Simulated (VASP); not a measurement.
Hf8O15 (a cell with a defect) (vacancy hop of O): single point with PBE

Hf8O15 (a cell with a defect) (vacancy hop of O):

```
Hf O
1.0
     0.00000    5.06907    5.10110
     5.29363    0.00000    5.10110
     5.29363    5.06907    0.00000
Hf O
8 15
Cartesian
  0.1728 1.3550 1.3059
  5.5332 6.4410 6.3269
  7.8070 6.4363 3.8261
  7.7590 6.4270 8.9378
  2.8300 3.7055 1.3055
  2.8462 3.7061 6.3573
  5.1359 3.7068 3.8169
  10.3871 8.7871 8.9360
  1.9657 0.4076 1.8293
  7.2688 5.4572 6.9702
  5.9586 5.4673 9.5091
  3.9080 2.3606 2.5179
  9.1933 7.3731 7.5981
  4.0420 2.3291 5.0506
  4.0454 7.3949 5.0487
  6.6818 2.7670 5.0643
  5.9391 5.5388 4.3937
  1.2423 2.7674 2.5802
  6.5621 7.8295 7.5649
  4.6204 4.6859 1.8697
  4.5712 4.7372 6.9902
  8.5777 4.6771 4.4496
  3.2989 4.6452 4.3966
```

```json
{"Program": "VASP 6.6.1", "Task": "single point", "Functional": "PBE", "Potentials or basis": "VASP PAW PBE potentials, release 64 (Hf_pv, O)", "Cutoff": "520 eV", "k mesh": "1 × 1 × 1", "Occupations": "fermi-dirac, width 0.01 eV", "Spin": "no spin polarisation"}
```

| Quantity | Value |
| --- | --- |
| Pressure | -4.7 GPa |
| Largest force | 0.162 eV/Å |
| Band gap on the k mesh | 2.34 eV |

Forces on the atoms (eV/Å):
```
Hf   0.025 -0.016  0.003
Hf   0.011 -0.075  0.045
Hf   0.056 -0.074 -0.068
Hf  -0.040 -0.009 -0.011
Hf   0.055  0.017 -0.001
Hf   0.138  0.049  0.070
Hf  -0.055 -0.015 -0.005
Hf  -0.112  0.041 -0.073
O   -0.046 -0.023 -0.004
O   -0.034 -0.017  0.001
O    0.040 -0.033  0.002
O   -0.036  0.058  0.011
O   -0.009  0.039 -0.006
O   -0.004  0.042 -0.010
O    0.023  0.045  0.005
O    0.008 -0.040 -0.009
O    0.026 -0.008  0.038
O   -0.015 -0.030  0.021
O   -0.016 -0.045 -0.016
O   -0.029  0.029  0.005
O   -0.034  0.007 -0.020
O    0.028  0.029  0.010
O    0.019  0.029  0.010
```

Stress tensor (GPa, compression positive):
```
-4.35 -0.30  0.26
-0.30 -3.95 -0.98
 0.26 -0.98 -5.84
```

Levels at points of the mesh, in eV from the valence-band top:
```tsv
k point	band 83	band 84	band 85	band 86	band 87	band 88
(0.00, 0.00, 0.00)	-2.25	-2.09	0.00	2.34	2.44	2.65
```

Run time: 37 s on 1 thread of AMD EPYC 9R45 96-Core Processor (Zen 5), with other jobs on the host, peak memory 0.35 GiB.

Caveat: the k points lie up to 1.06 Å⁻¹ apart; spin-orbit coupling is left out, which moves the levels of the heavy elements.
